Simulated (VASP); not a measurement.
SnSe2: relaxation of cell and atoms with PBE

SnSe2:

```
Sn Se
1.0
     3.81100    0.00000    0.00000
    -1.90550    3.30042    0.00000
     0.00000    0.00000    6.13600
Sn Se
1 2
Cartesian
  0.0000 0.0000 0.0000
  0.0000 2.2003 1.5279
  1.9055 1.1001 4.6081
```

```json
{
 "Program": "VASP 6.6.1",
 "Task": "relaxation of cell and atoms",
 "Functional": "PBE",
 "Potentials or basis": "VASP PAW PBE potentials, release 64 (Sn_d, Se)",
 "Cutoff": "500 eV",
 "k mesh": "6 × 6 × 4",
 "Occupations": "fermi-dirac, width 0.05 eV",
 "Spin": "no spin polarisation",
 "Dipole correction": "no",
 "Further INCAR settings": "ALGO = Normal; EDIFF = 1e-07; IBRION = 2; EDIFFG = -0.03; NSW = 80; ISIF = 3"
}
```

```yaml
Relaxed_volume: 29.83 Å³/atom
Relaxed_cell: a = 3.875 Å, b = 3.875 Å, c = 6.882 Å, α = 90.00°, β = 90.00°, γ = 120.00°
Space_group_after_relaxing_to_0.1_Å: P-3m1 (No. 164)
Energy_gained_by_relaxing: 41.6 meV/atom
Ionic_steps: 17
Pressure_after_relaxing: 0.0 GPa
Largest_force_after_relaxing: 0.009 eV/Å
Band_gap_on_the_k_mesh: 0.69 eV (least direct gap 1.09 eV)
```

Forces on the atoms (eV/Å):
```
Sn   0.000  0.000  0.000
Se   0.000  0.000 -0.009
Se   0.000  0.000  0.009
```

Stress tensor (GPa, compression positive):
```
 0.06  0.00  0.00
 0.00  0.06  0.00
 0.00  0.00 -0.02
```

Step by step:
| step | energy change (eV) | largest force (eV/Å) | pressure (GPa) | volume (Å³) |
| --- | --- | --- | --- | --- |
| 1 | 0.0000 | 0.7963 | 5.65 | 77.18 |
| 2 | -0.0417 | 0.6322 | -3.31 | 87.77 |
| 3 | -0.1089 | 0.0724 | 0.01 | 82.79 |
| 4 | -0.1089 | 0.0575 | 0.10 | 82.67 |
| 5 | -0.1100 | 0.0661 | 0.11 | 82.79 |
| 6 | -0.1123 | 0.0920 | 0.14 | 83.13 |
| 7 | -0.1135 | 0.1435 | 0.22 | 83.78 |
| 8 | -0.1137 | 0.1272 | 0.19 | 83.59 |
| 9 | -0.1145 | 0.1223 | 0.18 | 83.78 |
| 10 | -0.1167 | 0.1066 | 0.12 | 84.35 |
| 11 | -0.1201 | 0.0746 | 0.03 | 85.50 |
| 12 | -0.1234 | 0.0067 | -0.08 | 87.82 |
| 13 | -0.1235 | 0.0118 | -0.11 | 88.46 |
| 14 | -0.1244 | 0.0256 | 0.09 | 88.81 |
| 15 | -0.1244 | 0.0321 | 0.18 | 88.97 |
| 16 | -0.1244 | 0.0529 | -0.12 | 90.04 |
| 17 | -0.1247 | 0.0090 | 0.03 | 89.49 |

Final structure:
```
Sn Se
1.0
     3.87489    0.00000    0.00000
    -1.93745    3.35576    0.00000
     0.00000    0.00000    6.88216
Sn Se
1 2
Direct
  0.00000 0.00000 0.00000
  0.33333 0.66667 0.23173
  0.66667 0.33333 0.76827
```

Levels at points of the mesh, in eV from the valence-band top:
```csv
k point,band 11,band 12,band 13,band 14,band 15,band 16
"(0.00, 0.00, 0.00)",-0.46,-0.13,-0.13,1.05,3.08,4.58
"(0.50, 0.00, 0.00)",-2.19,-0.82,-0.27,0.95,3.87,5.52
"(0.00, 0.00, 0.50)",-0.50,-0.08,-0.08,2.01,2.99,4.49
"(0.50, 0.00, 0.50)",-2.01,-0.63,-0.40,0.69,4.21,4.88
```

Run time: 10 min on 1 thread of Intel(R) Xeon(R) Processor (Emerald Rapids), with other jobs on the host, peak memory 0.21 GiB.

Caveat: the volume moved by over 15 % at a fixed basis, so the end points are rough; semilocal functionals underestimate gaps, and a narrow one can read as zero; spin-orbit coupling is left out, which moves the levels of the heavy elements; this functional lacks dispersion, which binds layers or chains, so the pressure and a relaxed spacing across them are unreliable. Zero-point motion and thermal expansion aren't in these numbers.
